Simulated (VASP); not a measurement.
# Yb3InC (Pm-3m) in VASP: single point with PBE

Aim: the single point of Yb3InC with PBE.

Program: VASP 6.6.1. These are calculated values, not measurements. Logs are shortened: lines on timing, memory, paths and dates and some standing lists are left out, and cuts for length are marked.

### Step 1. The cell of the first run

Symmetry: Pm-3m, No. 221, cubic system. The conventional cell has a = 5.063 Å, b = 5.063 Å, c = 5.063 Å, α = 90.00°, β = 90.00°, γ = 90.00°. Within 3.3 Å of Yb (site symmetry 4/mmm) lie 2 C at 2.53 Å. In (site symmetry m-3m) has 12 Yb at 3.58 Å and 8 C at 4.38 Å within 4.7 Å. C (site symmetry m-3m) has 6 Yb at 2.53 Å within 3.3 Å.

### Step 2. Single point, PBE

Input file INCAR:

```
SYSTEM = Yb3InC
ALGO = All ; EDIFF = 1E-6
ENCUT = 800 ; GGA = PE
GGA_COMPAT = .False. ; ISEARCH = 1
ISIF = 2 ; ISMEAR = -1
KPAR = 4 ; LASPH = .True.
LCHARG = .True. ; LMAXMIX = 6
LREAL = .False. ; LVHAR = .True.
LWAVE = .False. ; NBANDS = 52
NELM = 300 ; PREC = Accurate
SIGMA = 0.15
```

Input file KPOINTS:

```
k-points
0
Gamma
  3 3 3
  0 0 0
```

Input file POSCAR:

```
Yb3InC
1.0
    5.0632500000      0.0000000000      0.0000000000
    0.0000000000      5.0632500000      0.0000000000
    0.0000000000      0.0000000000      5.0632500000
Yb In C
3 1 1
Direct
    0.5000000000      0.0000000000      0.5000000000
    0.5000000000      0.5000000000      0.0000000000
    0.0000000000      0.5000000000      0.5000000000
    0.0000000000      0.0000000000      0.0000000000
    0.5000000000      0.5000000000      0.5000000000
```

Potentials or basis: VASP PAW PBE potentials, release 64 (Yb, In_d, C).

On the command line:

```console
$ cat potpaw_PBE.64/Yb/POTCAR potpaw_PBE.64/In_d/POTCAR potpaw_PBE.64/C/POTCAR > POTCAR
$ mpirun -np 4 vasp_std > vasp.out
```

OUTCAR:

```text
SYSTEM = Yb3InC
   EDIFF = 1E-6
   ENCUT = 800
   GGA = PE
   ISIF = 2
   ISMEAR = -1
   LASPH = .True.
   LREAL = .False.
   NELM = 300
   PREC = Accurate

 ion  position               nearest neighbor table
   1  0.500  0.000  0.500-   5 2.53   5 2.53   4 3.58   2 3.58   2 3.58   4 3.58   2 3.58   3 3.58
                             3 3.58   2 3.58   3 3.58   4 3.58   4 3.58   3 3.58
   2  0.500  0.500  0.000-   5 2.53   5 2.53   4 3.58   1 3.58   1 3.58   3 3.58   3 3.58   1 3.58
                             4 3.58   1 3.58   3 3.58   4 3.58   3 3.58   4 3.58
   3  0.000  0.500  0.500-   5 2.53   5 2.53   4 3.58   1 3.58   2 3.58   4 3.58   1 3.58   4 3.58
                             4 3.58   1 3.58   2 3.58   2 3.58   2 3.58   1 3.58
   4  0.000  0.000  0.000-   1 3.58   2 3.58   3 3.58   1 3.58   3 3.58   2 3.58   3 3.58   3 3.58
                             1 3.58   2 3.58   1 3.58   2 3.58
   5  0.500  0.500  0.500-   1 2.53   2 2.53   3 2.53   2 2.53   1 2.53   3 2.53

  LATTYP: Found a simple cubic cell.
 ALAT       =     5.0632500000

  Lattice vectors:

 A1 = (   5.0632500000,   0.0000000000,   0.0000000000)
 A2 = (   0.0000000000,   5.0632500000,   0.0000000000)
 A3 = (   0.0000000000,   0.0000000000,   5.0632500000)

Analysis of symmetry for initial positions (statically):
=====================================================================
 Subroutine PRICEL returns:
 Original cell was already a primitive cell.

 Routine SETGRP: Setting up the symmetry group for a
 simple cubic supercell.

 Subroutine GETGRP returns: Found 48 space group operations
 (whereof 48 operations were pure point group operations)
 out of a pool of 48 trial point group operations.

The static configuration has the point symmetry O_h .

Analysis of symmetry for dynamics (positions and initial velocities):
=====================================================================
 Subroutine PRICEL returns:
 Original cell was already a primitive cell.

 Routine SETGRP: Setting up the symmetry group for a
 simple cubic supercell.

 Subroutine GETGRP returns: Found 48 space group operations
 (whereof 48 operations were pure point group operations)
 out of a pool of 48 trial point group operations.

The dynamic configuration has the point symmetry O_h .

 Subroutine INISYM returns: Found 48 space group operations
 (whereof 48 operations are pure point group operations),
 and found     1 'primitive' translations

----------------------------------------------------------------------------------------

                                     Primitive cell

  volume of cell :     129.8040

  direct lattice vectors                    reciprocal lattice vectors
     5.063250000  0.000000000  0.000000000     0.197501605  0.000000000  0.000000000
     0.000000000  5.063250000  0.000000000     0.000000000  0.197501605  0.000000000
     0.000000000  0.000000000  5.063250000     0.000000000  0.000000000  0.197501605

  length of vectors
     5.063250000  5.063250000  5.063250000     0.197501605  0.197501605  0.197501605

  position of ions in fractional coordinates (direct lattice)
     0.500000000  0.000000000  0.500000000
     0.500000000  0.500000000  0.000000000
     0.000000000  0.500000000  0.500000000
     0.000000000  0.000000000  0.000000000
     0.500000000  0.500000000  0.500000000

  ion indices of the primitive-cell ions
   primitive index   ion index
                 1           1
                 2           2
                 3           3
                 4           4
                 5           5

----------------------------------------------------------------------------------------

 KPOINTS: k-points

Automatic generation of k-mesh.
 Grid dimensions read from file:
 generate k-points for:    3    3    3

 Generating k-lattice:

  Cartesian coordinates                     Fractional coordinates (reciprocal lattice)
     0.065833868  0.000000000  0.000000000     0.333333333  0.000000000  0.000000000
     0.000000000  0.065833868  0.000000000     0.000000000  0.333333333  0.000000000
     0.000000000  0.000000000  0.065833868     0.000000000  0.000000000  0.333333333

  Length of vectors
     0.065833868  0.065833868  0.065833868

  Shift w.r.t. Gamma in fractional coordinates (k-lattice)
     0.000000000  0.000000000  0.000000000

 Subroutine IBZKPT returns following result:
 ===========================================

 Found      4 irreducible k-points:

 Following reciprocal coordinates:
            Coordinates               Weight
  0.000000  0.000000  0.000000      1.000000
  0.333333  0.000000  0.000000      6.000000
  0.333333  0.333333  0.000000     12.000000
  0.333333  0.333333  0.333333      8.000000
   k-points           NKPTS =      4   k-points in BZ     NKDIM =      4   number of bands    NBANDS=     52
   number of dos      NEDOS =    301   number of ions     NIONS =      5
   total plane-waves  NPLWV = 110592
   dimension x,y,z NGX =    48 NGY =   48 NGZ =   48
   dimension x,y,z NGXF=    96 NGYF=   96 NGZF=   96
   ions per type =               3   1   1
   NGX,Y,Z   is equivalent  to a cutoff of  15.76, 15.76, 15.76 a.u.
   NGXF,Y,Z  is equivalent  to a cutoff of  31.52, 31.52, 31.52 a.u.
 SYSTEM =  Yb3InC
   PREC   = accura    normal or accurate (medium, high low for compatibility)
   ISTART =      0    job   : 0-new  1-cont  2-samecut
   ICHARG =      2    charge: 1-file 2-atom 10-const
   ISPIN  =      1    spin polarized calculation?
   LNONCOLLINEAR =      F non collinear calculations
   LSORBIT =      F    spin-orbit coupling
   LASPH  =      T    aspherical Exc in radial PAW
   ENCUT  =  800.0 eV  58.80 Ry    7.67 a.u.  11.68 11.68 11.68*2*pi/ulx,y,z
   NELM   =    300;   NELMIN=  2; NELMDL= -5     # of ELM steps
   EDIFF  = 0.1E-05   stopping-criterion for ELM
   LREAL  =      F    real-space projection
   EDIFFG = 0.1E-04   stopping-criterion for IOM
   NSW    =      0    number of steps for IOM
   IBRION =     -1    ionic relax: 0-MD 1-quasi-New 2-CG
   NFREE  =      0    steps in history (QN), initial steepest desc. (CG)
   ISIF   =      2    stress and relaxation
   ISYM   =      2    0-nonsym 1-usesym 2-fastsym
   POTIM  = 0.5000    time-step for ionic-motion
   TEBEG  =    0.0;   TEEND  =   0.0 temperature during run
   PSTRESS=    0.0 pullay stress
   NELECT =      89.0000    total number of electrons
   NUPDOWN=      -1.0000    fix difference up-down
   EMIN   =  10.00;   EMAX   =-10.00  energy-range for DOS
   EFERMI =   0.00;   METHOD = LEGACY
   ISMEAR =    -1;   SIGMA  =   0.15  broadening in eV -4-tet -1-fermi 0-gaus
   EFERMI_NEDOS =   21; number of points for ismear=-14 and -15
   IALGO  =     58    algorithm
   IMIX   =      4    mixing-type and parameters
     AMIX     =   0.40;   BMIX     =  1.00
     AMIX_MAG =   1.60;   BMIX_MAG =  1.00
  volume/ion in A,a.u.               =      25.96       175.19
  Fermi-wavevector in a.u.,A,eV,Ry     =   1.443584  2.727979 28.353663  2.083935
  Thomas-Fermi vector in A             =   2.561975
   LORBIT       =      0    0 simple, 1 ext, 2 COOP (PROOUT), +10 PAW based schemes
   GGA     = PE    functional components
   LHFCALC =     F    Hartree Fock is set to
   AEXX    =    0.0000 exact exchange contribution
   IVDW    =     0    specifies the selected vdW correction
   LEPSILON=     F    determine dielectric tensor
   LRPA    =     F    only Hartree local field effects (RPA)
 non-spin polarized calculation
  energy-cutoff  :      800.00
  volume of cell :      129.80
 maximum number of plane-waves:      6677
 NGX is ok and might be reduce to    48

 number of electron      88.9999996 magnetization

 Free energy of the ion-electron system (eV)
  ---------------------------------------------------
  ext. energy  EPLUGINS =         0.00000000
  ---------------------------------------------------
  free energy    TOTEN  =       -23.82109267 eV

  energy without entropy =      -22.87107296  energy(sigma->0) =      -23.34608282

 E-fermi :   2.7333     XC(G=0): -10.1045

 val. band max:        2.6936300914   @ k =   0.0000   0.0000   0.0000
 cond. band min:       2.7831377779   @ k =   0.0000   0.0000   0.0000
 fundamental gap:      0.0895076865
 Fermi energy:         2.7332526605

 k-point     1 :       0.0000    0.0000    0.0000
  band No.  band energies     occupation
      1     -48.8446      2.00000
      2     -48.8185      2.00000
      3     -48.8185      2.00000
      4     -21.2441      2.00000
      5     -21.2441      2.00000
      6     -21.2441      2.00000
[... 44 lines left out ...]
     51       4.7471      0.00000
     52       6.2198      0.00000

 k-point     2 :       0.3333    0.0000    0.0000
  band No.  band energies     occupation
      1     -48.8391      2.00000
      2     -48.8240      2.00000
      3     -48.8185      2.00000
      4     -21.2065      2.00000
      5     -21.2065      2.00000
      6     -21.1945      2.00000
[... 44 lines left out ...]
     51       6.3960      0.00000
     52       6.7107      0.00000

 k-point     3 :       0.3333    0.3333    0.0000
  band No.  band energies     occupation
      1     -48.8345      2.00000
      2     -48.8250      2.00000
      3     -48.8220      2.00000
      4     -21.2489      2.00000
      5     -21.1706      2.00000
      6     -21.1651      2.00000
[... 44 lines left out ...]
     51       5.6942      0.00000
     52       6.8235      0.00000

 k-point     4 :       0.3333    0.3333    0.3333
  band No.  band energies     occupation
      1     -48.8315      2.00000
      2     -48.8250      2.00000
      3     -48.8250      2.00000
      4     -21.2668      2.00000
      5     -21.2357      2.00000
      6     -21.2357      2.00000
[... 44 lines left out ...]
     51       5.7362      0.00000
     52       6.6524      0.00000

------------------------ aborting loop because EDIFF is reached ----------------------------------------

  FORCE on cell =-STRESS in cart. coord.  units (eV):
  Direction    XX          YY          ZZ          XY          YZ          ZX
  --------------------------------------------------------------------------------------
  -------------------------------------------------------------------------------------
  Total       -2.9897356     -2.9897356     -2.9897356     -0.0000000      0.0000000     -0.0000000
  in kB      -36.9024537    -36.9024537    -36.9024537     -0.0000000      0.0000000     -0.0000000
  external PRESSURE =     -36.9024537 kB  Pullay stress =       0.0000000 kB

 VOLUME and BASIS-vectors are now :
 -----------------------------------------------------------------------------
  energy-cutoff  :      800.00
  volume of cell :      129.80
      direct lattice vectors                 reciprocal lattice vectors
     5.063250000  0.000000000  0.000000000     0.197501605  0.000000000  0.000000000
     0.000000000  5.063250000  0.000000000     0.000000000  0.197501605  0.000000000
     0.000000000  0.000000000  5.063250000     0.000000000  0.000000000  0.197501605

 POSITION                                       TOTAL-FORCE (eV/Angst)
 -----------------------------------------------------------------------------------
      2.53163      0.00000      2.53163         0.000000      0.000000      0.000000
      2.53163      2.53163      0.00000         0.000000      0.000000      0.000000
      0.00000      2.53163      2.53163         0.000000      0.000000      0.000000
      0.00000      0.00000      0.00000         0.000000      0.000000      0.000000
      2.53163      2.53163      2.53163         0.000000      0.000000      0.000000
 -----------------------------------------------------------------------------------
    total drift:                                0.000000      0.000000     -0.000000

  FREE ENERGIE OF THE ION-ELECTRON SYSTEM (eV)
  ---------------------------------------------------
  free  energy   TOTEN  =       -23.8210926698 eV

  energy  without entropy=      -22.8711392750  energy(sigma->0) =      -23.34611597
```

Run time: 2.3 min. Hardware: 4 MPI ranks of Intel Xeon Platinum 8488C (Sapphire Rapids), shared host; peak memory 0.38 GiB.

Results:

- Free energy: -23.8211 eV
- Pressure: -3.7 GPa
- Band gap on the k mesh: zero (an odd number of electrons rules out a gap without spin polarisation)

Caveat: the k points lie up to 0.41 Å⁻¹ apart, too coarse for converged energies and pressures of a metal; spin-orbit coupling is left out, which moves the levels of the heavy elements.

The gap in the log of VASP goes by the Fermi energy; the results here count the filled bands.